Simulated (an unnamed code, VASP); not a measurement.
## LaBi in VASP and in the unnamed code

INCAR

```
SYSTEM = LaBi
  ALGO = Normal
  EDIFF = 1E-6
  ENCUT = 500
  GGA = PE
  GGA_COMPAT = .FALSE.
  ISIF = 2
  ISMEAR = -1
  LASPH = .TRUE.
  LCHARG = .TRUE.
  LELF = .TRUE.
  LMAXMIX = 6
  LREAL = .FALSE.
  LVHAR = .TRUE.
  LWAVE = .FALSE.
  NBANDS = 20
  NELM = 200
  PREC = Accurate
  SIGMA = 0.02
```

The input KPOINTS:

```
k-points
0
G
  6 6 6
  0 0 0
```

File POSCAR:

```
LaBi
1.0
    4.0923689700      0.0000000000      0.0000000000
    0.0000000000      4.0923689700      0.0000000000
    0.0000000000      0.0000000000      4.0923689700
La Bi
1 1
Direct
    0.0000000000      0.0000000000      0.0000000000
    0.5000000000      0.5000000000      0.5000000000
```

Input for the unnamed code:

```yaml
crystal:
  lattice:
    - [4.09236897, 0.0, 0.0]
    - [0.0, 4.09236897, 0.0]
    - [0.0, 0.0, 4.09236897]
  atoms:
    - { symbol: La, position: [0.0, 0.0, 0.0] }
    - { symbol: Bi, position: [0.5, 0.5, 0.5] }
kpoints:
  mp_grid: { grid: [6, 6, 6] }
hamiltonian:
  xc: pbe
scf:
  occupations: { method: fermi_dirac, width: 0.02 }
  n_extra_bands: 4
output:
  forces: true
  stress: true
  eigenvalues: true
```

Alike in both runs: task single point; functional PBE; k mesh 6 × 6 × 6; occupations fermi-dirac, width 0.02 eV; no spin polarisation.

|  | VASP | unnamed code |
| --- | --- | --- |
| version | VASP 6.6.1 | unnamed code |
| potentials or method | VASP PAW PBE potentials, release 64 (La, Bi_d) | plane waves, PAW |
| plane-wave cutoff (eV) | 500 | 420 |
| valence electrons in the cell | 26 | 26 |

|  | VASP | unnamed code | unnamed code less VASP |
| --- | --- | --- | --- |
| pressure (GPa) | -1.5 | -1.4 | +0.11 |

Spin-orbit coupling is off throughout.

Run times:

|  | VASP | unnamed code |
| --- | --- | --- |
| wall time | not given | 0.77 s |
| run on | 1 core | 2 threads |
| processor | Intel Xeon 8481C | Arm Neoverse V2 |
| launch command | `mpirun -np 1 vasp_std > vasp.out` | `dft run input.yaml --threads 2 --pin off --max-ram 2764MiB --backend cpu --events-out ev --progress --plain --runs-dir out` |

Each time is that of a single run on a host shared with other jobs, which can slow it. A run may also have computed things that aren't shown. The unnamed code was a development build.
